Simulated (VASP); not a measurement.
Crystal: NaSrI3.

```
CELL_PARAMETERS angstrom
6.52564 0.00000 0.00000
0.00000 6.52564 0.00000
0.00000 0.00000 6.36795
ATOMIC_POSITIONS crystal
Na 0.00000 0.00000 0.00000
Sr 0.50000 0.50000 0.50000
I 0.50000 0.50000 0.00000
I 0.50000 0.00000 0.50000
I 0.00000 0.50000 0.50000
```

This cell differs from its parent crystal: epitaxial xy strain +2.0%.

Base run:

```yaml
Program: VASP 6.6.1
Functional: r2SCAN
Potentials_or_basis: VASP PAW PBE potentials, release 64 (Na_pv, Sr_sv, I)
Cutoff: 520 eV
k_mesh: 4 × 4 × 4
Occupations: gaussian, width 0.01 eV
Spin: no spin polarisation
```

Its results: band gap on the k mesh 3.09 eV (least direct gap 3.38 eV); pressure -0.4 GPa.

Question: The run is repeated on the same cell with these changes: functional from r2SCAN to HSE06; k mesh from 4 × 4 × 4 to 2 × 2 × 2. What comes out?

Answer: Band gap on the k mesh 3.33 eV (least direct gap 3.63 eV); pressure -0.3 GPa.

Several settings changed at once.

Caveats: some runs use coarse meshes; the PAW data sets were made with another functional, which shifts forces and pressure a little; spin-orbit coupling is left out, which moves the levels of the heavy elements.

A k mesh can miss the band edges.

Wall times with 5 atoms in the input: HSE06 single point, 3.7 min; r2SCAN single point, 5 min. They ran on one MPI rank of AMD EPYC 9R45 (Zen 5). Launch command: `mpirun -np 1 vasp_std > vasp.out`. The times give a sense of scale, and aren't a controlled comparison. The hosts were shared, so the times are rough.
